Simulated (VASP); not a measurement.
Set up this calculation in VASP 6.6.1, as the native input.

```yaml
Task: single point
Functional: PBE
Potentials_or_basis: VASP PAW PBE potentials, release 64 (Mo_sv, S)
Cutoff: 520 eV
k_mesh: 11 × 11 × 6
Occupations: fermi-dirac, width 0.03 eV
Spin: no spin polarisation
Dipole_correction: no
k_mesh_for_the_DOS: 17 × 17 × 9
Occupations_for_the_DOS: tetrahedron
Further_INCAR_settings: ALGO = Normal; EDIFF = 1e-06; NBANDS = 20
```

MoS2 (CdI2 type):

```
CELL_PARAMETERS angstrom
3.19204 0.00000 0.00000
-1.59602 2.76439 0.00000
0.00000 0.00000 6.88365
ATOMIC_POSITIONS crystal
Mo 0.00000 0.00000 0.00000
S 0.33333 0.66667 0.23024
S 0.66667 0.33333 0.76976
```

These files were run (other wordings do the same):

POSCAR

```
MoS2
1.0
    3.1920441918      0.0000000000      0.0000000000
   -1.5960220959      2.7643913601      0.0000000000
    0.0000000000      0.0000000000      6.8836512172
Mo S
1 2
Direct
    0.0000000000      0.0000000000      0.0000000000
    0.3333333333      0.6666666667      0.2302442752
    0.6666666667      0.3333333333      0.7697557248
```

INCAR.step1

```
SYSTEM = MoS2
PREC = Accurate ; ENCUT = 520
EDIFF = 1E-6 ; ISMEAR = -1
SIGMA = 0.03 ; LREAL = .FALSE.
LASPH = .TRUE. ; NELM = 100
ALGO = Normal ; ISIF = 2
LWAVE = .FALSE. ; LCHARG = .TRUE.
LMAXMIX = 4 ; GGA = PE
NBANDS = 20
```

KPOINTS.step1

```
regular mesh
0
G
  11 11 6
  0 0 0
```

INCAR.step2

```
SYSTEM = MoS2
PREC = Accurate ; ENCUT = 520
EDIFF = 1E-6 ; ISMEAR = -5
SIGMA = 0.03 ; LREAL = .FALSE.
LASPH = .TRUE. ; NELM = 100
ALGO = Normal ; ISIF = 2
LWAVE = .FALSE. ; LCHARG = .FALSE.
LMAXMIX = 4 ; GGA = PE
LORBIT = 11 ; NBANDS = 20
NEDOS = 1001 ; ICHARG = 11
```

KPOINTS.step2

```
regular mesh
0
G
  17 17 9
  0 0 0
```

Potentials or basis: VASP PAW PBE potentials, release 64 (Mo_sv, S).

Launch:

```console
$ cat potpaw_PBE.64/Mo_sv/POTCAR potpaw_PBE.64/S/POTCAR > POTCAR
$ cp INCAR.step1 INCAR
$ cp KPOINTS.step1 KPOINTS
$ mpirun -np 1 vasp_std > vasp.out
$ cp INCAR.step2 INCAR
$ cp KPOINTS.step2 KPOINTS
$ mpirun -np 1 vasp_std > vasp.out
```

Results of the run:

```
Valence electrons inside the program's atomic spheres : Mo 12.38; S 3.68
```

Wall time 9.6 min on 1 thread of AMD EPYC 7R13, on a shared host, peak memory 0.36 GiB.
